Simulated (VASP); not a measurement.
# Rh (Fm-3m) in VASP: notebook

The runs below take Rh through single point, with PBE.

Everything below comes from runs of VASP 6.6.1. Logs are shortened: lines on timing, memory, paths and dates and some standing lists are left out, and cuts for length are marked.

### 1 The cell of the first run

It takes space group Fm-3m (No. 225, cubic). The conventional cell has a = 3.834 Å, b = 3.834 Å, c = 3.834 Å, α = 90.00°, β = 90.00°, γ = 90.00°. Within 3.6 Å of Rh (site symmetry m-3m) lie 12 Rh at 2.71 Å.

### 2 Single point, PBE

INCAR reads:

```
SYSTEM = Rh
PREC     = Accurate       ! precision mode
ENCUT    = 500            ! plane-wave cutoff, eV
EDIFF    = 1E-6           ! SCF threshold, eV
ISMEAR   = 0              ! smearing method
SIGMA    = 0.1            ! smearing width, eV
LREAL    = .False.        ! projectors in reciprocal space
LASPH    = .True.         ! aspherical terms in the spheres
NELM     = 120            ! most SCF steps
ALGO     = Normal         ! electronic algorithm
ISIF     = 2              ! what is computed and relaxed
LWAVE    = .False.        ! write WAVECAR
LCHARG   = .False.        ! write CHGCAR
GGA      = PE             ! functional
NBANDS   = 14             ! bands
GGA_COMPAT= .False.
```

KPOINTS reads:

```
regular mesh
0
Gamma
  8 8 8
  0 0 0
```

POSCAR reads:

```
Rh
1.0
    0.0000000000      1.9170132759      1.9170132759
    1.9170132759      0.0000000000      1.9170132759
    1.9170132759      1.9170132759      0.0000000000
Rh
1
Direct
    0.0000000000      0.0000000000      0.0000000000
```

Potentials or basis: VASP PAW PBE potentials, release 64 (Rh_pv).

Launch:

```
$ cat potpaw_PBE.64/Rh_pv/POTCAR > POTCAR
$ mpirun -np 1 vasp_std > vasp.out
```

OUTCAR:

```text
SYSTEM = Rh
   PREC = Accurate
   ENCUT = 500
   EDIFF = 1E-6
   ISMEAR = 0
   LREAL = .False.
   LASPH = .True.
   NELM = 120
   ISIF = 2
   GGA = PE

 ion  position               nearest neighbor table
   1  0.000  0.000  0.000-

  LATTYP: Found a face centered cubic cell.
 ALAT       =     3.8340265518

  Lattice vectors:

 A1 = (   0.0000000000,   1.9170132759,   1.9170132759)
 A2 = (   1.9170132759,   0.0000000000,   1.9170132759)
 A3 = (   1.9170132759,   1.9170132759,   0.0000000000)

Analysis of symmetry for initial positions (statically):
=====================================================================
 Subroutine PRICEL returns:
 Original cell was already a primitive cell.

 Routine SETGRP: Setting up the symmetry group for a
 face centered cubic supercell.

 Subroutine GETGRP returns: Found 48 space group operations
 (whereof 48 operations were pure point group operations)
 out of a pool of 48 trial point group operations.

The static configuration has the point symmetry O_h .

Analysis of symmetry for dynamics (positions and initial velocities):
=====================================================================
 Subroutine PRICEL returns:
 Original cell was already a primitive cell.

 Routine SETGRP: Setting up the symmetry group for a
 face centered cubic supercell.

 Subroutine GETGRP returns: Found 48 space group operations
 (whereof 48 operations were pure point group operations)
 out of a pool of 48 trial point group operations.

The dynamic configuration has the point symmetry O_h .

 Subroutine INISYM returns: Found 48 space group operations
 (whereof 48 operations are pure point group operations),
 and found     1 'primitive' translations

----------------------------------------------------------------------------------------

                                     Primitive cell

  volume of cell :      14.0898

  direct lattice vectors                    reciprocal lattice vectors
     0.000000000  1.917013276  1.917013276    -0.260822398  0.260822398  0.260822398
     1.917013276  0.000000000  1.917013276     0.260822398 -0.260822398  0.260822398
     1.917013276  1.917013276  0.000000000     0.260822398  0.260822398 -0.260822398

  length of vectors
     2.711066174  2.711066174  2.711066174     0.451757645  0.451757645  0.451757645

  position of ions in fractional coordinates (direct lattice)
     0.000000000  0.000000000  0.000000000

  ion indices of the primitive-cell ions
   primitive index   ion index
                 1           1

----------------------------------------------------------------------------------------

 KPOINTS: regular mesh

Automatic generation of k-mesh.
 Grid dimensions read from file:
 generate k-points for:    8    8    8

 Generating k-lattice:

  Cartesian coordinates                     Fractional coordinates (reciprocal lattice)
    -0.032602800  0.032602800  0.032602800     0.125000000  0.000000000  0.000000000
     0.032602800 -0.032602800  0.032602800     0.000000000  0.125000000  0.000000000
     0.032602800  0.032602800 -0.032602800     0.000000000  0.000000000  0.125000000

  Length of vectors
     0.056469706  0.056469706  0.056469706

  Shift w.r.t. Gamma in fractional coordinates (k-lattice)
     0.000000000  0.000000000  0.000000000

 Subroutine IBZKPT returns following result:
 ===========================================

 Found     29 irreducible k-points:

 Following reciprocal coordinates:
            Coordinates               Weight
  0.000000  0.000000  0.000000      1.000000
  0.125000  0.000000  0.000000      8.000000
  0.250000  0.000000  0.000000      8.000000
  0.375000  0.000000  0.000000      8.000000
  0.500000  0.000000  0.000000      4.000000
  0.125000  0.125000  0.000000      6.000000
[... 16 lines left out ...]
  0.500000  0.250000  0.125000     48.000000
 -0.375000  0.250000  0.125000     24.000000
 [... further k-points ...]
   k-points           NKPTS =     29   k-points in BZ     NKDIM =     29   number of bands    NBANDS=     14
   number of dos      NEDOS =    301   number of ions     NIONS =      1
   total plane-waves  NPLWV =   8000
   dimension x,y,z NGX =    20 NGY =   20 NGZ =   20
   dimension x,y,z NGXF=    40 NGYF=   40 NGZF=   40
   ions per type =               1
   NGX,Y,Z   is equivalent  to a cutoff of  12.26, 12.26, 12.26 a.u.
   NGXF,Y,Z  is equivalent  to a cutoff of  24.53, 24.53, 24.53 a.u.
 SYSTEM =  Rh
   PREC   = accura    normal or accurate (medium, high low for compatibility)
   ISTART =      0    job   : 0-new  1-cont  2-samecut
   ICHARG =      2    charge: 1-file 2-atom 10-const
   ISPIN  =      1    spin polarized calculation?
   LNONCOLLINEAR =      F non collinear calculations
   LSORBIT =      F    spin-orbit coupling
   LASPH  =      T    aspherical Exc in radial PAW
   ENCUT  =  500.0 eV  36.75 Ry    6.06 a.u.   4.94  4.94  4.94*2*pi/ulx,y,z
   NELM   =    120;   NELMIN=  2; NELMDL= -5     # of ELM steps
   EDIFF  = 0.1E-05   stopping-criterion for ELM
   LREAL  =      F    real-space projection
   EDIFFG = 0.1E-04   stopping-criterion for IOM
   NSW    =      0    number of steps for IOM
   IBRION =     -1    ionic relax: 0-MD 1-quasi-New 2-CG
   NFREE  =      0    steps in history (QN), initial steepest desc. (CG)
   ISIF   =      2    stress and relaxation
   ISYM   =      2    0-nonsym 1-usesym 2-fastsym
   POTIM  = 0.5000    time-step for ionic-motion
   TEBEG  =    0.0;   TEEND  =   0.0 temperature during run
   PSTRESS=    0.0 pullay stress
   NELECT =      15.0000    total number of electrons
   NUPDOWN=      -1.0000    fix difference up-down
   EMIN   =  10.00;   EMAX   =-10.00  energy-range for DOS
   EFERMI =   0.00;   METHOD = LEGACY
   ISMEAR =     0;   SIGMA  =   0.10  broadening in eV -4-tet -1-fermi 0-gaus
   EFERMI_NEDOS =   21; number of points for ismear=-14 and -15
   IALGO  =     38    algorithm
   IMIX   =      4    mixing-type and parameters
     AMIX     =   0.40;   BMIX     =  1.00
     AMIX_MAG =   1.60;   BMIX_MAG =  1.00
  volume/ion in A,a.u.               =      14.09        95.08
  Fermi-wavevector in a.u.,A,eV,Ry     =   1.671617  3.158898 38.018809  2.794304
  Thomas-Fermi vector in A             =   2.756908
   LORBIT       =      0    0 simple, 1 ext, 2 COOP (PROOUT), +10 PAW based schemes
   GGA     = PE    functional components
   LHFCALC =     F    Hartree Fock is set to
   AEXX    =    0.0000 exact exchange contribution
   IVDW    =     0    specifies the selected vdW correction
   LEPSILON=     F    determine dielectric tensor
   LRPA    =     F    only Hartree local field effects (RPA)
 non-spin polarized calculation
 Gauss-broadening in eV      SIGMA  =   0.10
  energy-cutoff  :      500.00
  volume of cell :       14.09
 maximum number of plane-waves:       368
   NGX =  9   NGY =  9   NGZ =  9

 number of electron      15.0000002 magnetization

 Free energy of the ion-electron system (eV)
  ---------------------------------------------------
  ext. energy  EPLUGINS =         0.00000000
  ---------------------------------------------------
  free energy    TOTEN  =        -7.23242818 eV

  energy without entropy =       -7.22221997  energy(sigma->0) =       -7.22732408

 E-fermi :  11.4920     XC(G=0): -13.8693

 val. band max:       11.4674520619   @ k =  -0.3750   0.2500   0.0000
 cond. band min:      11.5540962304   @ k =   0.3750   0.0000   0.0000
 fundamental gap:      0.0866441685
 Fermi energy:        11.4919591993

 k-point     1 :       0.0000    0.0000    0.0000
  band No.  band energies     occupation
      1     -34.8446      2.00000
      2     -34.8446      2.00000
      3     -34.8446      2.00000
      4       3.6811      2.00000
      5       8.5139      2.00000
      6       8.5139      2.00000
      7       8.5139      2.00000
      8      10.5295      2.00000
      9      10.5295      2.00000
     10      27.4605      0.00000
     11      32.1293      0.00000
     12      32.7949      0.00000
     13      32.7949      0.00000
     14      32.7949      0.00000

 k-point     2 :       0.1250    0.0000    0.0000
  band No.  band energies     occupation
      1     -34.9460      2.00000
      2     -34.8584      2.00000
      3     -34.8584      2.00000
      4       4.2710      2.00000
      5       8.2889      2.00000
      6       8.7214      2.00000
      7       8.7214      2.00000
      8      10.4351      2.00000
      9      10.4351      2.00000
     10      28.2290      0.00000
     11      30.2448      0.00000
     12      32.1304      0.00000
     13      33.6470      0.00000
     14      33.6470      0.00000

 k-point     3 :       0.2500    0.0000    0.0000
  band No.  band energies     occupation
      1     -35.1868      2.00000
      2     -34.8916      2.00000
      3     -34.8916      2.00000
      4       5.4542      2.00000
      5       8.3811      2.00000
      6       8.8648      2.00000
      7       8.8648      2.00000
      8      10.6875      2.00000
      9      10.6875      2.00000
     10      26.3896      0.00000
     11      28.9439      0.00000
     12      32.1294      0.00000
     13      35.5812      0.00000
     14      35.5812      0.00000

 k-point     4 :       0.3750    0.0000    0.0000
  band No.  band energies     occupation
      1     -35.4219      2.00000
      2     -34.9246      2.00000
      3     -34.9246      2.00000
      4       5.6646      2.00000
      5       8.5961      2.00000
      6       8.5961      2.00000
      7      10.4097      2.00000
      8      11.5541      0.37954
      9      11.5541      0.37953
     10      22.3208      0.00000
     11      27.6362      0.00000
     12      32.1300      0.00000
     13      33.8364      0.00000
     14      33.8364      0.00000

 k-point     5 :       0.5000    0.0000    0.0000
  band No.  band energies     occupation
      1     -35.5177      2.00000
      2     -34.9382      2.00000
      3     -34.9382      2.00000
      4       5.5528      2.00000
      5       8.4445      2.00000
      6       8.4445      2.00000
      7      12.0280      0.00000
      8      12.0280      0.00000
      9      12.2227      0.00000
     10      19.8657      0.00000
     11      26.9629      0.00000
[... 276 lines left out ...]
 k-point    22 :       0.3750    0.2500    0.1250
  band No.  band energies     occupation
      1     -35.2451      2.00000
      2     -35.0165      2.00000
      3     -34.9340      2.00000
      4       6.5428      2.00000
      5       7.2402      2.00000
      6       8.5269      2.00000
      7      10.0741      2.00000
      8      10.2703      2.00000
      9      12.2547      0.00000
     10      26.8456      0.00000
     11      28.1110      0.00000
     12      30.9220      0.00000
     13      32.1320      0.00000
     14      33.0725      0.00000

 k-point    23 :       0.5000    0.2500    0.1250
  band No.  band energies     occupation
      1     -35.3720      2.00000
      2     -35.0912      2.00000
      3     -34.9735      2.00000
      4       6.7106      2.00000
      5       7.7229      2.00000
      6       8.2234      2.00000
      7       9.8302      2.00000
      8      11.3586      1.94074
      9      14.5234      0.00000
     10      22.8786      0.00000
     11      27.1161      0.00000
     12      29.0055      0.00000
     13      32.1306      0.00000
     14      33.6198      0.00000

 k-point    24 :      -0.3750    0.2500    0.1250
  band No.  band energies     occupation
      1     -35.4265      2.00000
      2     -35.1146      2.00000
      3     -34.9948      2.00000
      4       6.6436      2.00000
      5       7.4919      2.00000
      6       8.9115      2.00000
      7       9.5538      2.00000
      8      11.8424      0.00000
      9      16.7827      0.00000
     10      19.6983      0.00000
     11      27.3613      0.00000
     12      28.0321      0.00000
     13      32.1313      0.00000
     14      32.4485      0.00000

 [... further k-points ...]

------------------------ aborting loop because EDIFF is reached ----------------------------------------

  FORCE on cell =-STRESS in cart. coord.  units (eV):
  Direction    XX          YY          ZZ          XY          YZ          ZX
  --------------------------------------------------------------------------------------
  -------------------------------------------------------------------------------------
  Total        0.0081877      0.0081877      0.0081877      0.0000000      0.0000000      0.0000000
  in kB        0.9310320      0.9310320      0.9310320      0.0000000      0.0000000      0.0000000
  external PRESSURE =       0.9310320 kB  Pullay stress =       0.0000000 kB

 VOLUME and BASIS-vectors are now :
 -----------------------------------------------------------------------------
  energy-cutoff  :      500.00
  volume of cell :       14.09
      direct lattice vectors                 reciprocal lattice vectors
     0.000000000  1.917013276  1.917013276    -0.260822398  0.260822398  0.260822398
     1.917013276  0.000000000  1.917013276     0.260822398 -0.260822398  0.260822398
     1.917013276  1.917013276  0.000000000     0.260822398  0.260822398 -0.260822398

 POSITION                                       TOTAL-FORCE (eV/Angst)
 -----------------------------------------------------------------------------------
      0.00000      0.00000      0.00000         0.000000     -0.000000     -0.000000
 -----------------------------------------------------------------------------------
    total drift:                                0.000000      0.000000      0.000000

  FREE ENERGIE OF THE ION-ELECTRON SYSTEM (eV)
  ---------------------------------------------------
  free  energy   TOTEN  =        -7.2324281848 eV

  energy  without entropy=       -7.2222199657  energy(sigma->0) =       -7.22732408
```

It took 4.5 s on 1 thread of Intel Xeon 8481C, shared host; peak memory 0.12 GiB.

What came out:

| Quantity | Value |
| --- | --- |
| Free energy | -7.2324 eV |
| Pressure | 0.1 GPa |
| Band gap on the k mesh | zero (an odd number of electrons rules out a gap without spin polarisation) |

(Continued in part 2 of 2.)

The gap in the log of VASP goes by the Fermi energy; the results here count the filled bands.